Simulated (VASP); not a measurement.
Here is a VASP 6.6.1 calculation.

Contents of INCAR:

```
SYSTEM = MgZn3O4
ALGO = Normal
EDIFF = 1E-6
ENCUT = 600
GGA = CA
GGA_COMPAT = .False.
ISIF = 2
ISMEAR = 0
LASPH = .True.
LCHARG = .False.
LREAL = .False.
LWAVE = .False.
NBANDS = 41
NELM = 120
PREC = Accurate
SIGMA = 0.02
```

KPOINTS

```
k-points
0
Gamma
  8 8 8
  0 0 0
```

File POSCAR:

```
MgZn3O4
1.0
   -3.3967826176      0.0000000000      0.0000000000
    0.0000000000      5.8723814578      0.0000000000
    1.6983913088     -2.9361907289     -4.3369194718
Mg Zn O
1 3 4
Direct
    0.0000000000      0.3312968998      0.0000000000
    0.5000000000      0.8347681758      0.0000000000
    0.7495684488      0.4164432544      0.4991368976
    0.2504315512      0.9173063568      0.5008631024
    0.7572643714      0.0905946433      0.5145287429
    0.2427356286      0.5760659004      0.4854712571
    0.5000000000      0.1638857438      0.0000000000
    0.0000000000      0.6696390255      0.0000000000
```

Potentials or basis: VASP PAW LDA potentials, release 64 (Mg, Zn, O).

Run with:

```bash
$ cat potpaw_LDA.64/Mg/POTCAR potpaw_LDA.64/Zn/POTCAR potpaw_LDA.64/O/POTCAR > POTCAR
$ mpirun -np 1 vasp_std > vasp.out
```

(1) Predict the pressure.

(2) Estimate the largest force.

(3) Estimate the band gap on the k mesh.

Results:

(1) 0.1 GPa.

(2) 0.079 eV/Å.

(3) 1.27 eV (least direct gap 1.62 eV).

Time and hardware: the LDA single point behind this (8 atoms in its input) took 10 min of wall time on one MPI rank of virtual AMD Turin. The host was shared, so the time is rough.
